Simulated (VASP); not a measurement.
AlB2Sb3: single point with PBE

The system is AlB2Sb3.

```
Al B Sb
1.0
    -1.95947    1.95947    8.54789
     1.95947   -1.95947    8.54789
     1.95947    1.95947   -8.54789
Al B Sb
1 2 3
Direct
  0.00000 0.00000 0.00000
  0.67588 0.67588 0.00000
  0.32412 0.32412 0.00000
  0.10072 0.60072 0.50000
  0.39928 0.89928 0.50000
  0.75000 0.25000 0.50000
```

```
Program             : VASP 6.6.1
Task                : single point
Functional          : PBE
Potentials or basis : VASP PAW PBE potentials, release 64 (Al, B, Sb)
Cutoff              : 500 eV
k mesh              : 6 × 6 × 6
Occupations         : gaussian, width 0.2 eV
Spin                : no spin polarisation
```

```json
{
  "Pressure": "0.5 GPa",
  "Largest force": "0.064 eV/Å",
  "Band gap on the k mesh": "0.26 eV"
}
```

Forces on the atoms (eV/Å):
```
Al   0.000  0.000  0.000
B    0.000  0.000 -0.033
B    0.000  0.000  0.033
Sb   0.000  0.000  0.064
Sb   0.000  0.000 -0.064
Sb   0.000  0.000  0.000
```

Levels at points of the mesh, in eV from the valence-band top:
```tsv
k point	band 10	band 11	band 12	band 13	band 14	band 15
(0.00, 0.00, 0.00)	-0.54	0.00	0.00	0.26	0.41	1.16
(0.50, 0.00, 0.00)	-2.27	-1.83	-0.60	0.55	1.48	2.57
(0.50, 0.50, 0.00)	-4.03	-3.44	-3.39	0.46	0.70	1.95
(0.50, 0.50, 0.50)	-2.13	-0.66	-0.66	0.38	0.53	1.25
```

It took 5.6 min on 1 thread of Intel Xeon 8481C (shared host), peak memory 0.7 GiB.

Caveat: semilocal functionals underestimate gaps, and a narrow one can read as zero; spin-orbit coupling is left out, which moves the levels of the heavy elements. A k mesh can miss the band edges.
